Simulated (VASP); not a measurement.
# CsHgH3 (Pm-3m) in VASP: single point with PBE

Aim: the single point of CsHgH3 with PBE.

Program: VASP 6.6.1. These are calculated values, not measurements. Logs are shortened: lines on timing, memory, paths and dates and some standing lists are left out, and cuts for length are marked.

## (1) The cell of the first run

Symmetry: Pm-3m, No. 221, cubic system. Conventional cell: a = 4.319 Å, b = 4.319 Å, c = 4.319 Å, α = 90.00°, β = 90.00°, γ = 90.00°. Cs (site symmetry m-3m) has 12 H at 3.05 Å and 8 Hg at 3.74 Å within 4.0 Å. Within 2.9 Å of Hg (site symmetry m-3m) lie 6 H at 2.16 Å. Within 2.9 Å of H (site symmetry 4/mmm) lie 2 Hg at 2.16 Å.

## (2) Single point, PBE

File INCAR:

```
PREC = Accurate ; ENCUT = 500
EDIFF = 1E-6 ; ISMEAR = 0
SIGMA = 0.1 ; LREAL = False
LASPH = True ; NELM = 120
ALGO = Normal ; ISIF = 2
LWAVE = False ; LCHARG = True
GGA = PE ; LELF = True
LVHAR = True ; NBANDS = 20
GGA_COMPAT = False
```

File KPOINTS:

```
regular mesh
0
Gamma
  10 10 10
```

File POSCAR:

```
CsHgH3
1.0
    4.3186098374      0.0000000000      0.0000000000
    0.0000000000      4.3186098374      0.0000000000
    0.0000000000      0.0000000000      4.3186098374
Cs Hg H
1 1 3
Direct
    0.0000000000      0.0000000000      0.0000000000
    0.5000000000      0.5000000000      0.5000000000
    0.0000000000      0.5000000000      0.5000000000
    0.5000000000      0.5000000000      0.0000000000
    0.5000000000      0.0000000000      0.5000000000
```

Potentials or basis: VASP PAW PBE potentials, release 64 (Cs_sv, Hg, H).

On the command line:

```bash
cat potpaw_PBE.64/Cs_sv/POTCAR potpaw_PBE.64/Hg/POTCAR potpaw_PBE.64/H/POTCAR > POTCAR
mpirun -np 1 vasp_std > vasp.out
```

OUTCAR:

```text
PREC = Accurate
   ENCUT = 500
   EDIFF = 1E-6
   ISMEAR = 0
   LREAL = False
   LASPH = True
   NELM = 120
   ISIF = 2
   GGA = PE

 ion  position               nearest neighbor table
   1  0.000  0.000  0.000-
   2  0.500  0.500  0.500-   3 2.16   4 2.16   5 2.16   4 2.16   5 2.16   3 2.16
   3  0.000  0.500  0.500-   2 2.16   2 2.16
   4  0.500  0.500  0.000-   2 2.16   2 2.16
   5  0.500  0.000  0.500-   2 2.16   2 2.16

  LATTYP: Found a simple cubic cell.
 ALAT       =     4.3186098374

  Lattice vectors:

 A1 = (   4.3186098374,   0.0000000000,   0.0000000000)
 A2 = (   0.0000000000,   4.3186098374,   0.0000000000)
 A3 = (   0.0000000000,   0.0000000000,   4.3186098374)

Analysis of symmetry for initial positions (statically):
=====================================================================
 Subroutine PRICEL returns:
 Original cell was already a primitive cell.

 Routine SETGRP: Setting up the symmetry group for a
 simple cubic supercell.

 Subroutine GETGRP returns: Found 48 space group operations
 (whereof 48 operations were pure point group operations)
 out of a pool of 48 trial point group operations.

The static configuration has the point symmetry O_h .

Analysis of symmetry for dynamics (positions and initial velocities):
=====================================================================
 Subroutine PRICEL returns:
 Original cell was already a primitive cell.

 Routine SETGRP: Setting up the symmetry group for a
 simple cubic supercell.

 Subroutine GETGRP returns: Found 48 space group operations
 (whereof 48 operations were pure point group operations)
 out of a pool of 48 trial point group operations.

The dynamic configuration has the point symmetry O_h .

 Subroutine INISYM returns: Found 48 space group operations
 (whereof 48 operations are pure point group operations),
 and found     1 'primitive' translations

----------------------------------------------------------------------------------------

                                     Primitive cell

  volume of cell :      80.5438

  direct lattice vectors                    reciprocal lattice vectors
     4.318609837  0.000000000  0.000000000     0.231555995  0.000000000  0.000000000
     0.000000000  4.318609837  0.000000000     0.000000000  0.231555995  0.000000000
     0.000000000  0.000000000  4.318609837     0.000000000  0.000000000  0.231555995

  length of vectors
     4.318609837  4.318609837  4.318609837     0.231555995  0.231555995  0.231555995

  position of ions in fractional coordinates (direct lattice)
     0.000000000  0.000000000  0.000000000
     0.500000000  0.500000000  0.500000000
     0.000000000  0.500000000  0.500000000
     0.500000000  0.500000000  0.000000000
     0.500000000  0.000000000  0.500000000

  ion indices of the primitive-cell ions
   primitive index   ion index
                 1           1
                 2           2
                 3           3
                 4           4
                 5           5

----------------------------------------------------------------------------------------

 KPOINTS: regular mesh

Automatic generation of k-mesh.
 Grid dimensions read from file:
 generate k-points for:   10   10   10

 Generating k-lattice:

  Cartesian coordinates                     Fractional coordinates (reciprocal lattice)
     0.023155600  0.000000000  0.000000000     0.100000000  0.000000000  0.000000000
     0.000000000  0.023155600  0.000000000     0.000000000  0.100000000  0.000000000
     0.000000000  0.000000000  0.023155600     0.000000000  0.000000000  0.100000000

  Length of vectors
     0.023155600  0.023155600  0.023155600

  Shift w.r.t. Gamma in fractional coordinates (k-lattice)
     0.000000000  0.000000000  0.000000000

 Subroutine IBZKPT returns following result:
 ===========================================

 Found     56 irreducible k-points:

 Following reciprocal coordinates:
            Coordinates               Weight
  0.000000  0.000000  0.000000      1.000000
  0.100000  0.000000  0.000000      6.000000
  0.200000  0.000000  0.000000      6.000000
  0.300000  0.000000  0.000000      6.000000
  0.400000  0.000000  0.000000      6.000000
  0.500000  0.000000  0.000000      3.000000
[... 16 lines left out ...]
  0.200000  0.100000  0.100000     24.000000
  0.300000  0.100000  0.100000     24.000000
 [... further k-points ...]
   k-points           NKPTS =     56   k-points in BZ     NKDIM =     56   number of bands    NBANDS=     20
   number of dos      NEDOS =    301   number of ions     NIONS =      5
   total plane-waves  NPLWV =  32768
   dimension x,y,z NGX =    32 NGY =   32 NGZ =   32
   dimension x,y,z NGXF=    64 NGYF=   64 NGZF=   64
   ions per type =               1   1   3
   NGX,Y,Z   is equivalent  to a cutoff of  12.32, 12.32, 12.32 a.u.
   NGXF,Y,Z  is equivalent  to a cutoff of  24.64, 24.64, 24.64 a.u.
 SYSTEM =  unknown system
   PREC   = accura    normal or accurate (medium, high low for compatibility)
   ISTART =      0    job   : 0-new  1-cont  2-samecut
   ICHARG =      2    charge: 1-file 2-atom 10-const
   ISPIN  =      1    spin polarized calculation?
   LNONCOLLINEAR =      F non collinear calculations
   LSORBIT =      F    spin-orbit coupling
   LASPH  =      T    aspherical Exc in radial PAW
   ENCUT  =  500.0 eV  36.75 Ry    6.06 a.u.   7.87  7.87  7.87*2*pi/ulx,y,z
   NELM   =    120;   NELMIN=  2; NELMDL= -5     # of ELM steps
   EDIFF  = 0.1E-05   stopping-criterion for ELM
   LREAL  =      F    real-space projection
   EDIFFG = 0.1E-04   stopping-criterion for IOM
   NSW    =      0    number of steps for IOM
   IBRION =     -1    ionic relax: 0-MD 1-quasi-New 2-CG
   NFREE  =      0    steps in history (QN), initial steepest desc. (CG)
   ISIF   =      2    stress and relaxation
   ISYM   =      2    0-nonsym 1-usesym 2-fastsym
   POTIM  = 0.5000    time-step for ionic-motion
   TEBEG  =    0.0;   TEEND  =   0.0 temperature during run
   PSTRESS=    0.0 pullay stress
   NELECT =      24.0000    total number of electrons
   NUPDOWN=      -1.0000    fix difference up-down
   EMIN   =  10.00;   EMAX   =-10.00  energy-range for DOS
   EFERMI =   0.00;   METHOD = LEGACY
   ISMEAR =     0;   SIGMA  =   0.10  broadening in eV -4-tet -1-fermi 0-gaus
   EFERMI_NEDOS =   21; number of points for ismear=-14 and -15
   IALGO  =     38    algorithm
   IMIX   =      4    mixing-type and parameters
     AMIX     =   0.40;   BMIX     =  1.00
     AMIX_MAG =   1.60;   BMIX_MAG =  1.00
  volume/ion in A,a.u.               =      16.11       108.71
  Fermi-wavevector in a.u.,A,eV,Ry     =   1.093456  2.066332 16.267749  1.195646
  Thomas-Fermi vector in A             =   2.229742
   LORBIT       =      0    0 simple, 1 ext, 2 COOP (PROOUT), +10 PAW based schemes
   GGA     = PE    functional components
   LHFCALC =     F    Hartree Fock is set to
   AEXX    =    0.0000 exact exchange contribution
   IVDW    =     0    specifies the selected vdW correction
   LEPSILON=     F    determine dielectric tensor
   LRPA    =     F    only Hartree local field effects (RPA)
 non-spin polarized calculation
 Gauss-broadening in eV      SIGMA  =   0.10
  energy-cutoff  :      500.00
  volume of cell :       80.54
 maximum number of plane-waves:      2060
 NGX is ok and might be reduce to    32

 number of electron      24.0000003 magnetization

 Free energy of the ion-electron system (eV)
  ---------------------------------------------------
  ext. energy  EPLUGINS =         0.00000000
  ---------------------------------------------------
  free energy    TOTEN  =       -10.50519010 eV

  energy without entropy =      -10.50003028  energy(sigma->0) =      -10.50261019

 E-fermi :   1.6010     XC(G=0):  -9.2761

 val. band max:        1.5963336539   @ k =   0.4000   0.3000   0.3000
 cond. band min:       1.6020667369   @ k =   0.1000   0.1000   0.0000
 fundamental gap:      0.0057330830
 Fermi energy:         1.6010390891

 k-point     1 :       0.0000    0.0000    0.0000
  band No.  band energies     occupation
      1     -19.6447      2.00000
      2      -6.3135      2.00000
      3      -6.3135      2.00000
      4      -6.3135      2.00000
      5      -5.8718      2.00000
      6      -5.8718      2.00000
[... 12 lines left out ...]
     19       9.3506      0.00000
     20       9.3506      0.00000

 k-point     2 :       0.1000    0.0000    0.0000
  band No.  band energies     occupation
      1     -19.6395      2.00000
      2      -6.6081      2.00000
      3      -6.3173      2.00000
      4      -6.3173      2.00000
      5      -5.8683      2.00000
      6      -5.7894      2.00000
[... 12 lines left out ...]
     19       9.3570      0.00000
     20       9.3887      0.00000

 k-point     3 :       0.2000    0.0000    0.0000
  band No.  band energies     occupation
      1     -19.6255      2.00000
      2      -7.0482      2.00000
      3      -6.3274      2.00000
      4      -6.3274      2.00000
      5      -5.8590      2.00000
      6      -5.6068      2.00000
[... 12 lines left out ...]
     19       9.3673      0.00000
     20       9.5867      0.00000

 k-point     4 :       0.3000    0.0000    0.0000
  band No.  band energies     occupation
      1     -19.6080      2.00000
      2      -7.4190      2.00000
      3      -6.3398      2.00000
      4      -6.3398      2.00000
      5      -5.8474      2.00000
      6      -5.3805      2.00000
[... 12 lines left out ...]
     19       9.3827      0.00000
     20      10.0097      0.00000

 k-point     5 :       0.4000    0.0000    0.0000
  band No.  band energies     occupation
      1     -19.5938      2.00000
      2      -7.6612      2.00000
      3      -6.3497      2.00000
      4      -6.3497      2.00000
      5      -5.8380      2.00000
      6      -5.1989      2.00000
[... 12 lines left out ...]
     19       9.7144      0.00000
     20      10.6398      0.00000

 k-point     6 :       0.5000    0.0000    0.0000
  band No.  band energies     occupation
      1     -19.5884      2.00000
      2      -7.7452      2.00000
      3      -6.3535      2.00000
      4      -6.3535      2.00000
      5      -5.8344      2.00000
      6      -5.1311      2.00000
[... 12 lines left out ...]
     19      10.2413      0.00000
     20      11.3768      0.00000

 k-point     7 :       0.1000    0.1000    0.0000
  band No.  band energies     occupation
      1     -19.6342      2.00000
      2      -6.6967      2.00000
      3      -6.4492      2.00000
      4      -6.3189      2.00000
      5      -5.8285      2.00000
      6      -5.7312      2.00000
[... 12 lines left out ...]
     19       8.9427      0.00000
     20       9.8001      0.00000
[... 277 lines left out ...]
 k-point    20 :       0.5000    0.4000    0.0000
  band No.  band energies     occupation
      1     -19.5455      2.00000
      2      -7.1537      2.00000
      3      -7.0043      2.00000
      4      -6.1657      2.00000
      5      -5.7907      2.00000
      6      -5.0106      2.00000
[... 12 lines left out ...]
     19       9.1356      0.00000
     20      10.7527      0.00000

 k-point    21 :       0.5000    0.5000    0.0000
  band No.  band energies     occupation
      1     -19.5409      2.00000
      2      -7.0660      2.00000
      3      -7.0660      2.00000
      4      -6.1423      2.00000
      5      -5.8311      2.00000
      6      -5.0263      2.00000
[... 12 lines left out ...]
     19       9.9254      0.00000
     20      10.3167      0.00000

 k-point    22 :       0.1000    0.1000    0.1000
  band No.  band energies     occupation
      1     -19.6290      2.00000
      2      -6.7522      2.00000
      3      -6.4458      2.00000
      4      -6.4458      2.00000
      5      -5.7364      2.00000
      6      -5.7364      2.00000
[... 12 lines left out ...]
     19       9.2067      0.00000
     20       9.2067      0.00000

 k-point    23 :       0.2000    0.1000    0.1000
  band No.  band energies     occupation
      1     -19.6155      2.00000
      2      -7.0264      2.00000
      3      -6.4875      2.00000
      4      -6.4373      2.00000
      5      -5.7489      2.00000
      6      -5.5639      2.00000
[... 12 lines left out ...]
     19       9.0742      0.00000
     20       9.6497      0.00000

 k-point    24 :       0.3000    0.1000    0.1000
  band No.  band energies     occupation
      1     -19.5985      2.00000
      2      -7.3450      2.00000
      3      -6.4505      2.00000
      4      -6.4274      2.00000
      5      -5.7624      2.00000
      6      -5.3618      2.00000
[... 12 lines left out ...]
     19       9.1318      0.00000
     20      10.1655      0.00000

 [... further k-points ...]

------------------------ aborting loop because EDIFF is reached ----------------------------------------

  FORCE on cell =-STRESS in cart. coord.  units (eV):
  Direction    XX          YY          ZZ          XY          YZ          ZX
  --------------------------------------------------------------------------------------
  -------------------------------------------------------------------------------------
  Total        0.0697889      0.0697889      0.0697889     -0.0000000     -0.0000000      0.0000000
  in kB        1.3882421      1.3882421      1.3882421     -0.0000000     -0.0000000      0.0000000
  external PRESSURE =       1.3882421 kB  Pullay stress =       0.0000000 kB

 VOLUME and BASIS-vectors are now :
 -----------------------------------------------------------------------------
  energy-cutoff  :      500.00
  volume of cell :       80.54
      direct lattice vectors                 reciprocal lattice vectors
     4.318609837  0.000000000  0.000000000     0.231555995  0.000000000  0.000000000
     0.000000000  4.318609837  0.000000000     0.000000000  0.231555995  0.000000000
     0.000000000  0.000000000  4.318609837     0.000000000  0.000000000  0.231555995

 POSITION                                       TOTAL-FORCE (eV/Angst)
 -----------------------------------------------------------------------------------
      0.00000      0.00000      0.00000         0.000000      0.000000      0.000000
      2.15930      2.15930      2.15930         0.000000      0.000000      0.000000
      0.00000      2.15930      2.15930         0.000000      0.000000      0.000000
      2.15930      2.15930      0.00000         0.000000      0.000000      0.000000
      2.15930      0.00000      2.15930         0.000000      0.000000      0.000000
 -----------------------------------------------------------------------------------
    total drift:                                0.000000     -0.000000     -0.000000

  FREE ENERGIE OF THE ION-ELECTRON SYSTEM (eV)
  ---------------------------------------------------
  free  energy   TOTEN  =       -10.5051901018 eV

  energy  without entropy=      -10.5000302805  energy(sigma->0) =      -10.50261019
```

Wall time 64 s (1 thread of AMD EPYC (Zen 4), shared host); peak memory 0.2 GiB.

What came out:

| Item | Value |
| --- | --- |
| Free energy | -10.5052 eV |
| Pressure | 0.1 GPa |
| Band gap on the k mesh | zero (bands 12 and 13 overlap by 3.50 eV) |

Levels at points of the mesh, in eV from the Fermi level:
```tsv
k point	band 8	band 9	band 10	band 11	band 12	band 13	band 14	band 15	band 16	band 17
(0.00, 0.00, 0.00)	-6.49	-6.49	-6.49	0.13	0.13	4.30	4.30	4.30	5.94	5.94
(0.50, 0.00, 0.00)	-6.37	-6.37	-4.66	-3.72	0.63	3.05	3.05	3.60	5.05	6.16
(0.50, 0.50, 0.00)	-6.57	-6.52	-4.75	-2.58	-2.58	3.08	3.44	5.22	5.71	5.71
(0.50, 0.50, 0.50)	-6.31	-6.31	-3.60	-3.60	-3.60	-2.87	7.45	7.45	7.45	8.14
```

Caveat: spin-orbit coupling is left out, which moves the levels of the heavy elements.
